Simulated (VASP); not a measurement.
# Au in VASP: single point with PBE+D3(BJ)

Aim: the single point of Au with PBE+D3(BJ).

Everything below comes from runs of VASP 6.6.1. Logs are shortened: lines on timing, memory, paths and dates and some standing lists are left out, and cuts for length are marked.

### 1 The cell of the first run

The cell holds a slab with vacuum, 3 atoms: a = 2.894 Å, b = 2.894 Å, c = 28.638 Å, α = 90.00°, β = 90.00°, γ = 120.00°.

### 2 Single point, PBE+D3(BJ)

Input file INCAR:

```
PREC = Accurate
ENCUT = 400
EDIFF = 1E-6
ISMEAR = 1
SIGMA = 0.1
LREAL = False
LASPH = True
NELM = 120
ALGO = Normal
ISIF = 2
LWAVE = False
LCHARG = False
LDIPOL = True
IDIPOL = 3
DIPOL = 0.5 0.5 0.328
GGA = PE
IVDW = 12
NBANDS = 24
GGA_COMPAT = False
NELMDL = -8
```

Input file KPOINTS:

```
regular mesh
0
Gamma
  15 15 1
```

Input file POSCAR:

```
Au
1.0
    2.8939869475      0.0000000000      0.0000000000
   -1.4469934737      2.5062662148      0.0000000000
    0.0000000000      0.0000000000     28.6380180325
Au
3
Direct
    0.0000000000      0.0000000000      0.2444303231
    0.6666666667      0.3333333333      0.3284099938
    0.3333333333      0.6666666667      0.4121462915
```

Potentials or basis: VASP PAW PBE potentials, release 64 (Au).

Run with:

```
$ cat potpaw_PBE.64/Au/POTCAR > POTCAR
$ mpirun -np 1 vasp_std > vasp.out
```

OUTCAR:

```text
PREC = Accurate
   ENCUT = 400
   EDIFF = 1E-6
   ISMEAR = 1
   LREAL = False
   LASPH = True
   NELM = 120
   ISIF = 2
   GGA = PE
   IVDW = 12
   NELMDL = -8
 IVDW          = 12

 ion  position               nearest neighbor table
   1  0.000  0.000  0.244-   2 2.93   2 2.93   2 2.93
   2  0.667  0.333  0.328-   3 2.92   3 2.92   3 2.92   1 2.93   1 2.93   1 2.93
   3  0.333  0.667  0.412-   2 2.92   2 2.92   2 2.92

  LATTYP: Found a hexagonal cell.
 ALAT       =     2.8939869475
 C/A-ratio  =     9.8956970270

  Lattice vectors:

 A1 = (   2.8939869475,   0.0000000000,   0.0000000000)
 A2 = (  -1.4469934737,   2.5062662148,   0.0000000000)
 A3 = (   0.0000000000,   0.0000000000,  28.6380180325)

Analysis of symmetry for initial positions (statically):
=====================================================================
 Subroutine PRICEL returns:
 Original cell was already a primitive cell.

 Routine SETGRP: Setting up the symmetry group for a
 hexagonal supercell.

 Subroutine GETGRP returns: Found  6 space group operations
 (whereof  6 operations were pure point group operations)
 out of a pool of 24 trial point group operations.

The static configuration has the point symmetry C_3v.

Analysis of symmetry for dynamics (positions and initial velocities):
=====================================================================
 Subroutine PRICEL returns:
 Original cell was already a primitive cell.

 Routine SETGRP: Setting up the symmetry group for a
 hexagonal supercell.

 Subroutine GETGRP returns: Found  6 space group operations
 (whereof  6 operations were pure point group operations)
 out of a pool of 24 trial point group operations.

The dynamic configuration has the point symmetry C_3v.

 Subroutine INISYM returns: Found  6 space group operations
 (whereof  6 operations are pure point group operations),
 and found     1 'primitive' translations

----------------------------------------------------------------------------------------

                                     Primitive cell

  volume of cell :     207.7145

  direct lattice vectors                    reciprocal lattice vectors
     2.893986948  0.000000000  0.000000000     0.345544060  0.199499956  0.000000000
    -1.446993474  2.506266215  0.000000000     0.000000000  0.398999912  0.000000000
     0.000000000  0.000000000 28.638018032     0.000000000  0.000000000  0.034918618

  length of vectors
     2.893986948  2.893986948 28.638018032     0.398999912  0.398999912  0.034918618

  position of ions in fractional coordinates (direct lattice)
     0.000000000  0.000000000  0.244430323
     0.666666667  0.333333333  0.328409994
     0.333333333  0.666666667  0.412146292

  ion indices of the primitive-cell ions
   primitive index   ion index
                 1           1
                 2           2
                 3           3

----------------------------------------------------------------------------------------

 KPOINTS: regular mesh

Automatic generation of k-mesh.
 Grid dimensions read from file:
 generate k-points for:   15   15    1

 Generating k-lattice:

  Cartesian coordinates                     Fractional coordinates (reciprocal lattice)
     0.023036271  0.013299997  0.000000000     0.066666667  0.000000000  0.000000000
     0.000000000  0.026599994  0.000000000     0.000000000  0.066666667  0.000000000
     0.000000000  0.000000000  0.034918618     0.000000000  0.000000000  1.000000000

  Length of vectors
     0.026599994  0.026599994  0.034918618

  Shift w.r.t. Gamma in fractional coordinates (k-lattice)
     0.000000000  0.000000000  0.000000000

 Subroutine IBZKPT returns following result:
 ===========================================

 Found     27 irreducible k-points:

 Following reciprocal coordinates:
            Coordinates               Weight
  0.000000  0.000000  0.000000      1.000000
  0.066667 -0.000000  0.000000      6.000000
  0.133333  0.000000  0.000000      6.000000
  0.200000  0.000000  0.000000      6.000000
  0.266667  0.000000  0.000000      6.000000
  0.333333  0.000000  0.000000      6.000000
[... 16 lines left out ...]
  0.333333  0.200000  0.000000     12.000000
  0.400000  0.200000  0.000000      6.000000
 [... further k-points ...]
   k-points           NKPTS =     27   k-points in BZ     NKDIM =     27   number of bands    NBANDS=     24
   number of dos      NEDOS =    301   number of ions     NIONS =      3
   total plane-waves  NPLWV =  76800
   dimension x,y,z NGX =    20 NGY =   20 NGZ =  192
   dimension x,y,z NGXF=    40 NGYF=   40 NGZF=  384
   ions per type =               3
   NGX,Y,Z   is equivalent  to a cutoff of  11.49, 11.49, 11.15 a.u.
   NGXF,Y,Z  is equivalent  to a cutoff of  22.98, 22.98, 22.29 a.u.
 SYSTEM =  unknown system
   PREC   = accura    normal or accurate (medium, high low for compatibility)
   ISTART =      0    job   : 0-new  1-cont  2-samecut
   ICHARG =      2    charge: 1-file 2-atom 10-const
   ISPIN  =      1    spin polarized calculation?
   LNONCOLLINEAR =      F non collinear calculations
   LSORBIT =      F    spin-orbit coupling
   LASPH  =      T    aspherical Exc in radial PAW
   ENCUT  =  400.0 eV  29.40 Ry    5.42 a.u.   4.72  4.72 46.70*2*pi/ulx,y,z
   NELM   =    120;   NELMIN=  2; NELMDL= -8     # of ELM steps
   EDIFF  = 0.1E-05   stopping-criterion for ELM
   LREAL  =      F    real-space projection
   EDIFFG = 0.1E-04   stopping-criterion for IOM
   NSW    =      0    number of steps for IOM
   IBRION =     -1    ionic relax: 0-MD 1-quasi-New 2-CG
   NFREE  =      0    steps in history (QN), initial steepest desc. (CG)
   ISIF   =      2    stress and relaxation
   ISYM   =      2    0-nonsym 1-usesym 2-fastsym
   POTIM  = 0.5000    time-step for ionic-motion
   TEBEG  =    0.0;   TEEND  =   0.0 temperature during run
   PSTRESS=    0.0 pullay stress
   NELECT =      33.0000    total number of electrons
   NUPDOWN=      -1.0000    fix difference up-down
   EMIN   =  10.00;   EMAX   =-10.00  energy-range for DOS
   EFERMI =   0.00;   METHOD = LEGACY
   ISMEAR =     1;   SIGMA  =   0.10  broadening in eV -4-tet -1-fermi 0-gaus
   EFERMI_NEDOS =   21; number of points for ismear=-14 and -15
   IALGO  =     38    algorithm
   IMIX   =      4    mixing-type and parameters
     AMIX     =   0.40;   BMIX     =  1.00
     AMIX_MAG =   1.60;   BMIX_MAG =  1.00
  volume/ion in A,a.u.               =      69.24       467.24
  Fermi-wavevector in a.u.,A,eV,Ry     =   0.886660  1.675545 10.696443  0.786166
  Thomas-Fermi vector in A             =   2.007856
   LORBIT       =      0    0 simple, 1 ext, 2 COOP (PROOUT), +10 PAW based schemes
   GGA     = PE    functional components
   LHFCALC =     F    Hartree Fock is set to
   AEXX    =    0.0000 exact exchange contribution
   IVDW    =    12    specifies the selected vdW correction
   LEPSILON=     F    determine dielectric tensor
   LRPA    =     F    only Hartree local field effects (RPA)
 non-spin polarized calculation
 Methfessel and Paxton  Order N= 1 SIGMA  =   0.10
  energy-cutoff  :      400.00
  volume of cell :      207.71
 maximum number of plane-waves:      3799
 NGX is ok and might be reduce to    20

 dipolmoment           0.000000      0.000000      0.000013 electrons x Angstroem

 number of electron      33.0000005 magnetization

 dipolmoment           0.000000      0.000000     -0.000116 electrons x Angstroem

 Free energy of the ion-electron system (eV)
  ---------------------------------------------------
  ext. energy  EPLUGINS =         0.00000000
  ---------------------------------------------------
  free energy    TOTEN  =        -9.06927550 eV

  energy without entropy =       -9.06740339  energy(sigma->0) =       -9.06865147

 E-fermi :  -1.6335     XC(G=0):  -3.7518

 val. band max:       -1.6535152306   @ k =   0.1333   0.1333   0.0000
 cond. band min:      -1.5878282845   @ k =   0.2000   0.0667   0.0000
 fundamental gap:      0.0656869461
 Fermi energy:        -1.6334585608

 k-point     1 :       0.0000    0.0000    0.0000
  band No.  band energies     occupation
      1     -10.3962      2.00000
      2      -8.9011      2.00000
      3      -8.4709      2.00000
      4      -6.0814      2.00000
      5      -5.9071      2.00000
      6      -5.9071      2.00000
[... 16 lines left out ...]
     23       4.3697      0.00000
     24       4.5628      0.00000

 k-point     2 :       0.0667   -0.0000    0.0000
  band No.  band energies     occupation
      1     -10.2605      2.00000
      2      -8.7642      2.00000
      3      -8.3477      2.00000
      4      -6.0739      2.00000
      5      -6.0017      2.00000
      6      -5.8349      2.00000
[... 16 lines left out ...]
     23       4.4777      0.00000
     24       4.6564      0.00000

 k-point     3 :       0.1333    0.0000    0.0000
  band No.  band energies     occupation
      1      -9.8701      2.00000
      2      -8.3824      2.00000
      3      -8.0090      2.00000
      4      -6.2445      2.00000
      5      -6.1164      2.00000
      6      -5.9971      2.00000
[... 16 lines left out ...]
     23       4.8017      0.00000
     24       4.9404      0.00000
[... 514 lines left out ...]
 k-point    23 :       0.3333    0.2000    0.0000
  band No.  band energies     occupation
      1      -7.3885      2.00000
      2      -7.3641      2.00000
      3      -7.1040      2.00000
      4      -6.6425      2.00000
      5      -6.4002      2.00000
      6      -6.0516      2.00000
[... 16 lines left out ...]
     23       7.4963      0.00000
     24       7.7951      0.00000

 k-point    24 :       0.4000    0.2000    0.0000
  band No.  band energies     occupation
      1      -7.3907      2.00000
      2      -7.3774      2.00000
      3      -7.1313      2.00000
      4      -6.6807      2.00000
      5      -6.4275      2.00000
      6      -5.9611      2.00000
[... 16 lines left out ...]
     23       7.6524      0.00000
     24       7.8990      0.00000

 [... further k-points ...]

------------------------ aborting loop because EDIFF is reached ----------------------------------------

 vacuum level on the upper side and lower side of the slab       (xc-potential included)        -0.175        -0.174

 Edisp (eV)   -1.33778

 E8    (eV) :    -0.6284

  FORCE on cell =-STRESS in cart. coord.  units (eV):
  Direction    XX          YY          ZZ          XY          YZ          ZX
  --------------------------------------------------------------------------------------
  -------------------------------------------------------------------------------------
  Total      -2.32891    -2.32891    -0.01568    -0.00000    -0.00000    -0.00000
  in kB     -17.96370   -17.96370    -0.12094    -0.00000    -0.00000    -0.00000
  external pressure =      -12.02 kB  Pullay stress =        0.00 kB

 VOLUME and BASIS-vectors are now :
 -----------------------------------------------------------------------------
  energy-cutoff  :      400.00
  volume of cell :      207.71
      direct lattice vectors                 reciprocal lattice vectors
     2.893986948  0.000000000  0.000000000     0.345544060  0.199499956  0.000000000
    -1.446993474  2.506266215  0.000000000     0.000000000  0.398999912  0.000000000
     0.000000000  0.000000000 28.638018032     0.000000000  0.000000000  0.034918618

 POSITION                                       TOTAL-FORCE (eV/Angst)
 -----------------------------------------------------------------------------------
      0.00000      0.00000      7.00000         0.000000      0.000000      0.007779
      1.44699      0.83542      9.40501        -0.000000      0.000000     -0.025189
     -0.00000      1.67084     11.80305         0.000000      0.000000      0.017410
 -----------------------------------------------------------------------------------
    total drift:                               -0.000000     -0.000000     -0.000014

  FREE ENERGIE OF THE ION-ELECTRON SYSTEM (eV)
  ---------------------------------------------------
  free  energy   TOTEN  =       -10.4070519765 eV

  energy  without entropy=      -10.4051798689  energy(sigma->0) =      -10.40642794

 vacuum level on the upper side and lower side of the slab         3.422         3.423
```

Run time: 2 min. Hardware: 1 thread of Intel Xeon 8481C, shared host; peak memory 0.28 GiB.

What came out:

```
Free energy                : -10.4071 eV
Largest force              : 0.025 eV/Å
Band gap on the k mesh     : zero (an odd number of electrons rules out a gap without spin polarisation)
Dispersion energy per atom : -0.446 eV
```

Forces on the atoms (eV/Å):
```
Au   0.000  0.000  0.008
Au   0.000  0.000 -0.025
Au   0.000  0.000  0.017
```

Levels at points of the mesh, in eV from the Fermi level:
| k point | band 14 | band 15 | band 16 | band 17 | band 18 | band 19 | band 20 | band 21 |
| --- | --- | --- | --- | --- | --- | --- | --- | --- |
| (0.00, 0.00, 0.00) | -2.38 | -2.38 | -1.92 | -1.92 | -1.57 | 0.39 | 4.65 | 5.08 |

Caveat: spin-orbit coupling is left out, which moves the levels of the heavy elements.

The gap in the log of VASP goes by the Fermi energy; the results here count the filled bands.